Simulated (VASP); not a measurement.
Here is a VASP 6.6.1 calculation.

Contents of INCAR:

```
SYSTEM = CdO
PREC = Accurate ; ENCUT = 600
EDIFF = 1E-6 ; ISMEAR = -1
SIGMA = 0.05 ; LREAL = .False.
LASPH = .True. ; NELM = 120
ALGO = Normal ; ISIF = 2
LWAVE = .False. ; LCHARG = .False.
GGA = B5 ; ALDAX = 1.0
AGGAX = 1.0 ; AGGAC = 1.0
ALDAC = 0.0 ; NBANDS = 16
GGA_COMPAT = .False.
```

Contents of KPOINTS:

```
Automatic mesh
0
Gamma
  10 10 10
  0 0 0
```

Contents of POSCAR:

```
CdO
1.0
    0.0000000000      2.3015375624      2.3015375624
    2.3015375624      0.0000000000      2.3015375624
    2.3015375624      2.3015375624      0.0000000000
Cd O
1 1
Direct
    0.0000000000      0.0000000000      0.0000000000
    0.5000000000      0.5000000000      0.5000000000
```

Potentials or basis: VASP PAW PBE potentials, release 64 (Cd, O).

Command:

```console
$ cat potpaw_PBE.64/Cd/POTCAR potpaw_PBE.64/O/POTCAR > POTCAR
$ mpirun -np 1 vasp_std > vasp.out
```

(1) What does it give for the band gap on the k mesh?

(2) What does it give for the pressure?

Answers

(1) zero (bands 9 and 10 overlap by 0.14 eV).

(2) 25.8 GPa.

Caveat: the cell stands under pressure; semilocal functionals underestimate gaps, so a narrow gap can read as zero; the PAW data sets were made with another functional, which shifts forces and pressure a little.

Run time: the BLYP single point behind this (2 atoms in its input) needed 47 s on one MPI rank of AMD EPYC 7R43 (Zen 3). The host was shared with other jobs.
